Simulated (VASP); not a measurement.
# In16CuO24 (a cell with a defect) in VASP: single point with LDA

Aim: the single point of In16CuO24 (a cell with a defect) with LDA.

All numbers are computed with VASP 6.6.1; they aren't measurements. Logs are shortened: lines on timing, memory, paths and dates and some standing lists are left out, and cuts for length are marked.

## 1. The cell of the first run

The cell holds a defect, 41 atoms: a = 8.910 Å, b = 8.910 Å, c = 8.910 Å, α = 109.47°, β = 109.47°, γ = 109.47°.

## 2. Single point, LDA

INCAR

```
SYSTEM = In16CuO24
PREC = Accurate ; ENCUT = 520
EDIFF = 1E-6 ; ISMEAR = -1
SIGMA = 0.01 ; LREAL = Auto
LASPH = .True. ; NELM = 120
ALGO = Normal ; ISIF = 2
LWAVE = .False. ; LCHARG = .False.
NELECT = 362.0 ; NBANDS = 208
GGA_COMPAT = .False.
```

KPOINTS

```
Automatic mesh
0
Gamma
  1 1 1
  0.25 0.25 0.25
```

POSCAR

```
In16CuO24
1.0
   -5.1442825100      5.1442825100      5.1442825100
    5.1442825100     -5.1442825100      5.1442825100
    5.1442825100      5.1442825100     -5.1442825100
In O Cu
16 24 1
Direct
    0.2842557200      0.5356031800      0.7476525400
    0.7208498600      0.4692936100      0.2527723500
    0.0033056400      0.5007238900     -0.0002085700
    0.0036209200      0.0017270400      0.5002184900
    0.7557753000      0.2890900500      0.5429472400
    0.2405036900      0.7045011700      0.4537958700
    0.7999116000      0.0351780300      0.7504564300
    0.2152440400      0.9658292200      0.2550188700
    0.5385086900      0.7485630600      0.2903493100
    0.7536427500      0.7834831700      0.0351010200
    0.5031460300      0.0011714900      0.0564223600
    0.5026209600      0.5010421700      0.4996813300
    0.2565641000      0.2201032600      0.9665781300
    0.4691662900      0.2637902700      0.7164531100
    0.9687526000      0.2477931200      0.2132079700
    0.0350382000      0.7506903900      0.7846376300
    0.5420404800      0.7748223900      0.5484524000
    0.7746922400      0.5460742100      0.5386039100
    0.5110622300      0.2353711300      0.9646811200
    0.7765742100      0.7296428700      0.2670837200
    0.2291163500      0.4556094600      0.4608783600
    0.2691366600      0.0100351600      0.0504552700
    0.4603631900      0.4632741400      0.2294846300
    0.9582670400      0.7277556200      0.9936905600
    0.7460611400      0.2351719300      0.2844624700
    0.9607739800      0.5010104200      0.2296592100
    0.2379496200      0.9622996900      0.5095643200
    0.0487717000      0.2726765200      0.0064437000
    0.0410725100      0.4962202700      0.7673594000
    0.7296022500      0.9932614700      0.9567961400
    0.2747818100      0.7352580400      0.2284160900
    1.0033492600      0.9588994700      0.7297944100
    0.7295410700      0.2663678100      0.7747950400
    0.2689436600      0.7748185300      0.7304620900
    0.2316874700      0.2752337000      0.7349472600
    0.4943228500      0.7582993100      0.0415934600
    0.0081232500      0.0439963800      0.2723046800
    0.7690899200      0.0386665800      0.4943117200
    0.5454333600      0.5435465500      0.7720689600
    0.4656819000      0.2295603100      0.4568178800
    0.5033216400      1.0011081800      0.7820959200
```

Potentials or basis: VASP PAW LDA potentials, release 64 (In_d, O, Cu).

Started as:

```sh
$ cat potpaw_LDA.64/In_d/POTCAR potpaw_LDA.64/O/POTCAR potpaw_LDA.64/Cu/POTCAR > POTCAR
$ mpirun -np 1 vasp_std > vasp.out
```

OUTCAR:

```text
SYSTEM = In16CuO24
   PREC = Accurate
   ENCUT = 520
   EDIFF = 1E-6
   ISMEAR = -1
   LREAL = Auto
   LASPH = .True.
   NELM = 120
   ISIF = 2
   NELECT = 362.0

 ion  position               nearest neighbor table
   1  0.284  0.536  0.748-  29 2.15  35 2.16  34 2.23  21 2.23  39 2.24  36 2.26  14 3.34  12 3.40
                             6 3.41  16 3.41  10 3.44  11 3.46   5 3.88   3 3.89   4 3.89  13 3.91
   2  0.721  0.469  0.253-  26 2.15  20 2.15  18 2.23  23 2.24  19 2.25  25 2.27   9 3.38  12 3.39
                            13 3.41  11 3.42  15 3.44   5 3.45   6 3.81   4 3.88  10 3.89  16 3.89
   3  0.003  0.501  1.000-  29 2.20  26 2.20  24 2.20  31 2.21  33 2.21  28 2.22   6 3.31   5 3.33
                            16 3.39   8 3.40  15 3.40   7 3.40  10 3.88   1 3.89  13 3.89  14 3.90
   4  0.004  0.002  0.500-  37 2.20  32 2.20  20 2.20  38 2.21  27 2.21  35 2.22   7 3.31   8 3.33
                            10 3.39   9 3.40  13 3.40  14 3.40   2 3.88  15 3.89   1 3.89   6 3.90
   5  0.756  0.289  0.543-  25 2.16  38 2.18  29 2.21  33 2.22  40 2.25  18 2.25   3 3.33  14 3.38
                            16 3.38  12 3.40   7 3.40   2 3.45  11 3.56   1 3.88   4 3.91   9 3.96
   6  0.241  0.705  0.454-  26 2.18  27 2.19  21 2.21  31 2.22  34 2.23  17 2.31  41 2.68   3 3.31
                            15 3.34   8 3.38  12 3.40   9 3.40   1 3.41   2 3.81   4 3.90  16 3.94
   7  0.800  0.035  0.750-  32 2.18  17 2.19  28 2.21  38 2.22  30 2.23  33 2.31  41 2.68   4 3.31
                            13 3.34   9 3.38   3 3.40   5 3.40  15 3.41  16 3.81  12 3.90  10 3.94
   8  0.215  0.966  0.255-  22 2.15  40 2.18  37 2.21  27 2.22  31 2.25  24 2.25   4 3.33   6 3.38
                            10 3.38   3 3.40  14 3.40  16 3.45  11 3.56  15 3.88  12 3.91   5 3.96
   9  0.539  0.749  0.290-  36 2.16  31 2.18  23 2.21  17 2.22  38 2.25  20 2.25  12 3.33   7 3.38
[... 24 lines left out ...]
  26  0.961  0.501  0.230-   2 2.15   6 2.18   3 2.20  15 2.24
  27  0.238  0.962  0.510-   6 2.19   4 2.21   8 2.22  14 2.31
  28  0.049  0.273  0.006-  13 2.16   7 2.21   3 2.22  15 2.23
  29  0.041  0.496  0.767-   1 2.15   3 2.20   5 2.21  16 2.24
  30  0.730  0.993  0.957-  41 2.14   7 2.23  15 2.23  10 2.25  11 2.47
  31  0.275  0.735  0.228-   9 2.18   3 2.21   6 2.22   8 2.25
  32  0.003  0.959  0.730-  16 2.15   7 2.18   4 2.20  13 2.24
  33  0.730  0.266  0.775-  14 2.19   3 2.21   5 2.22   7 2.31
  34  0.269  0.775  0.730-  41 2.14   6 2.23   1 2.23  16 2.25  11 2.47
  35  0.232  0.275  0.735-   1 2.16  14 2.21   4 2.22  13 2.23
  36  0.494  0.758  0.042-  11 2.10   9 2.16   1 2.26  10 2.27
  37  0.008  0.044  0.272-  15 2.15   4 2.20   8 2.21  10 2.24
  38  0.769  0.039  0.494-   5 2.18   4 2.21   7 2.22   9 2.25
  39  0.545  0.544  0.772-  10 2.15  14 2.18  12 2.20   1 2.24
  40  0.466  0.230  0.457-   8 2.18  12 2.21  14 2.22   5 2.25
  41  0.503  0.001  0.782-  30 2.14  34 2.14  19 2.14  11 2.44   7 2.68   6 2.68  14 2.68

  LATTYP: Found a body centered cubic cell.
 ALAT       =    10.2885650200

  Lattice vectors:

 A1 = (  -5.1442825100,   5.1442825100,   5.1442825100)
 A2 = (   5.1442825100,  -5.1442825100,   5.1442825100)
 A3 = (   5.1442825100,   5.1442825100,  -5.1442825100)

Analysis of symmetry for initial positions (statically):
=====================================================================
 Subroutine PRICEL returns:
 Original cell was already a primitive cell.

 Routine SETGRP: Setting up the symmetry group for a
 body centered cubic supercell.

 Subroutine GETGRP returns: Found  1 space group operations
 (whereof  1 operations were pure point group operations)
 out of a pool of 48 trial point group operations.

The static configuration has the point symmetry C_1 .

Analysis of symmetry for dynamics (positions and initial velocities):
=====================================================================
 Subroutine PRICEL returns:
 Original cell was already a primitive cell.

 Routine SETGRP: Setting up the symmetry group for a
 body centered cubic supercell.

 Subroutine GETGRP returns: Found  1 space group operations
 (whereof  1 operations were pure point group operations)
 out of a pool of 48 trial point group operations.

The dynamic configuration has the point symmetry C_1 .

 Subroutine INISYM returns: Found  1 space group operations
 (whereof  1 operations are pure point group operations),
 and found     1 'primitive' translations

----------------------------------------------------------------------------------------

                                     Primitive cell

  volume of cell :     544.5458

  direct lattice vectors                    reciprocal lattice vectors
[... 95 lines left out ...]

 KPOINTS: Automatic mesh

Automatic generation of k-mesh.
 Grid dimensions read from file:
 generate k-points for:    1    1    1

 Generating k-lattice:

  Cartesian coordinates                     Fractional coordinates (reciprocal lattice)
     0.000000000  0.097195284  0.097195284     1.000000000  0.000000000  0.000000000
     0.097195284  0.000000000  0.097195284     0.000000000  1.000000000  0.000000000
     0.097195284  0.097195284  0.000000000     0.000000000  0.000000000  1.000000000

  Length of vectors
     0.137454889  0.137454889  0.137454889

  Shift w.r.t. Gamma in fractional coordinates (k-lattice)
     0.250000000  0.250000000  0.250000000

 Subroutine IBZKPT returns following result:
 ===========================================

 Found      1 irreducible k-points:

 Following reciprocal coordinates:
            Coordinates               Weight
  0.250000  0.250000  0.250000      2.000000
   k-points           NKPTS =      1   k-points in BZ     NKDIM =      1   number of bands    NBANDS=    208
   number of dos      NEDOS =    301   number of ions     NIONS =     41
   total plane-waves  NPLWV = 343000
   dimension x,y,z NGX =    70 NGY =   70 NGZ =   70
   dimension x,y,z NGXF=   140 NGYF=  140 NGZF=  140
   ions per type =              16  24   1
   NGX,Y,Z   is equivalent  to a cutoff of  13.06, 13.06, 13.06 a.u.
   NGXF,Y,Z  is equivalent  to a cutoff of  26.12, 26.12, 26.12 a.u.
 SYSTEM =  In16CuO24
   PREC   = accura    normal or accurate (medium, high low for compatibility)
   ISTART =      0    job   : 0-new  1-cont  2-samecut
   ICHARG =      2    charge: 1-file 2-atom 10-const
   ISPIN  =      1    spin polarized calculation?
   LNONCOLLINEAR =      F non collinear calculations
   LSORBIT =      F    spin-orbit coupling
   LASPH  =      T    aspherical Exc in radial PAW
   ENCUT  =  520.0 eV  38.22 Ry    6.18 a.u.  16.57 16.57 16.57*2*pi/ulx,y,z
   NELM   =    120;   NELMIN=  2; NELMDL= -5     # of ELM steps
   EDIFF  = 0.1E-05   stopping-criterion for ELM
   LREAL  =      T    real-space projection
   EDIFFG = 0.1E-04   stopping-criterion for IOM
   NSW    =      0    number of steps for IOM
   IBRION =     -1    ionic relax: 0-MD 1-quasi-New 2-CG
   NFREE  =      0    steps in history (QN), initial steepest desc. (CG)
   ISIF   =      2    stress and relaxation
   ISYM   =      2    0-nonsym 1-usesym 2-fastsym
   POTIM  = 0.5000    time-step for ionic-motion
   TEBEG  =    0.0;   TEEND  =   0.0 temperature during run
   PSTRESS=    0.0 pullay stress
   NELECT =     362.0000    total number of electrons
   NUPDOWN=      -1.0000    fix difference up-down
   EMIN   =  10.00;   EMAX   =-10.00  energy-range for DOS
   EFERMI =   0.00;   METHOD = LEGACY
   ISMEAR =    -1;   SIGMA  =   0.01  broadening in eV -4-tet -1-fermi 0-gaus
   EFERMI_NEDOS =   21; number of points for ismear=-14 and -15
   IALGO  =     38    algorithm
   IMIX   =      4    mixing-type and parameters
     AMIX     =   0.40;   BMIX     =  1.00
     AMIX_MAG =   1.60;   BMIX_MAG =  1.00
  volume/ion in A,a.u.               =      13.28        89.63
  Fermi-wavevector in a.u.,A,eV,Ry     =   1.428783  2.700008 27.775209  2.041420
  Thomas-Fermi vector in A             =   2.548807
   LORBIT       =      0    0 simple, 1 ext, 2 COOP (PROOUT), +10 PAW based schemes
   GGA     = CA    functional components
   LHFCALC =     F    Hartree Fock is set to
   AEXX    =    0.0000 exact exchange contribution
   IVDW    =     0    specifies the selected vdW correction
   LEPSILON=     F    determine dielectric tensor
   LRPA    =     F    only Hartree local field effects (RPA)
 non-spin polarized calculation
  energy-cutoff  :      520.00
  volume of cell :      544.55
 maximum number of plane-waves:     14672
 NGX is ok and might be reduce to    70
   NGX = 33   NGY = 33   NGZ = 33

 number of electron     361.9999993 magnetization

 Free energy of the ion-electron system (eV)
  ---------------------------------------------------
  ext. energy  EPLUGINS =         0.00000000
  ---------------------------------------------------
  free energy    TOTEN  =      -264.33307774 eV

  energy without entropy =     -264.33307774  energy(sigma->0) =     -264.33307774

 E-fermi :   6.3190     XC(G=0): -11.4356

 val. band max:        6.0669428320   @ k =   0.2500   0.2500   0.2500
 cond. band min:       7.9809008108   @ k =   0.2500   0.2500   0.2500
 fundamental gap:      1.9139579789
 Fermi energy:         6.3189717504

 k-point     1 :       0.2500    0.2500    0.2500
  band No.  band energies     occupation
      1     -12.2310      2.00000
      2     -12.1858      2.00000
      3     -12.1810      2.00000
      4     -12.1038      2.00000
      5     -11.8935      2.00000
      6     -11.8667      2.00000
[... 185 lines left out ...]
    192      10.4367      0.00000
    193      10.4815      0.00000
 [bands above 193 left out]

------------------------ aborting loop because EDIFF is reached ----------------------------------------

  FORCE on cell =-STRESS in cart. coord.  units (eV):
  Direction    XX          YY          ZZ          XY          YZ          ZX
  --------------------------------------------------------------------------------------
  -------------------------------------------------------------------------------------
  Total      -38.4827958    -38.3792275    -38.4537266      1.0598411     -1.0346057     -1.0710483
  in kB     -113.2251161   -112.9203948   -113.1395879      3.1182930     -3.0440446     -3.1512670
  external PRESSURE =    -113.0950329 kB  Pullay stress =       0.0000000 kB

 VOLUME and BASIS-vectors are now :
 -----------------------------------------------------------------------------
  energy-cutoff  :      520.00
  volume of cell :      544.55
      direct lattice vectors                 reciprocal lattice vectors
    -5.144282510  5.144282510  5.144282510     0.000000000  0.097195284  0.097195284
     5.144282510 -5.144282510  5.144282510     0.097195284  0.000000000  0.097195284
     5.144282510  5.144282510 -5.144282510     0.097195284  0.097195284  0.000000000

 POSITION                                       TOTAL-FORCE (eV/Angst)
 -----------------------------------------------------------------------------------
      5.13914      2.55313      0.37145         0.009621      0.010389      0.039869
      0.00626      2.59441      4.82210        -0.000896      0.010855     -0.046157
      7.70207      2.58435     -2.55034         0.005157     -0.003715      0.002844
      2.56352      2.58301     -2.54575        -0.002579      0.001651     -0.000684
      0.39231      5.19383      2.58201         0.023702     -0.001654      0.018877
      4.72139     -0.05248      2.52692         0.003680      0.037653      0.046895
[... 33 lines left out ...]
      1.13532      3.56468      1.22652         0.139817      0.092275     -0.024382
      1.43979      6.60685     -1.42839         0.153535      0.152722     -0.154727
 -----------------------------------------------------------------------------------
    total drift:                               -0.002025      0.015727      0.042718

  FREE ENERGIE OF THE ION-ELECTRON SYSTEM (eV)
  ---------------------------------------------------
  free  energy   TOTEN  =      -264.3330777405 eV

  energy  without entropy=     -264.3330777405  energy(sigma->0) =     -264.33307774
```

Wall time 16 min (1 thread of Oxide Virtual Turin-like, shared host); peak memory 0.5 GiB.

Results:

- Free energy: -264.3331 eV
- Largest force: 0.266 eV/Å

Forces in eV/Å, atoms in the order of the input:
```
In   0.010  0.010  0.040
In  -0.001  0.011 -0.046
In   0.005 -0.004  0.003
In  -0.003  0.002 -0.001
In   0.024 -0.002  0.019
In   0.004  0.038  0.047
In   0.035 -0.055  0.013
In   0.001 -0.017 -0.030
In  -0.018  0.028 -0.002
In   0.031  0.005  0.003
In  -0.103 -0.108  0.102
In   0.001  0.003  0.011
In  -0.037  0.002 -0.015
In  -0.047 -0.005 -0.029
In   0.016 -0.036 -0.004
In   0.003  0.037 -0.005
O   -0.075 -0.082  0.035
O   -0.081  0.021 -0.115
O   -0.070 -0.045 -0.097
O    0.113 -0.082 -0.024
O    0.094 -0.036  0.126
O   -0.147  0.028  0.003
O   -0.014  0.115  0.088
O    0.021  0.115  0.082
O   -0.004 -0.150 -0.028
O   -0.092  0.110 -0.004
O   -0.036 -0.072  0.080
O   -0.038 -0.129 -0.096
O    0.112 -0.090  0.011
O    0.098 -0.073  0.046
O    0.089  0.027 -0.143
O    0.110  0.003  0.095
O   -0.080 -0.037  0.072
O   -0.048  0.100  0.072
O   -0.128  0.093  0.035
O    0.023 -0.002  0.150
O   -0.089 -0.012 -0.114
O    0.024  0.142 -0.091
O    0.003 -0.094 -0.110
O    0.140  0.092 -0.024
Cu   0.154  0.153 -0.155
```

Caveat: the k points lie up to 0.86 Å⁻¹ apart, too coarse for converged energies, forces and pressures; the cell carries a net charge on a neutralising background, which shifts energy and pressure; the cell is charged against a uniform background, so pressure and absolute levels hang on convention; spin-orbit coupling is left out, which moves the levels of the heavy elements.
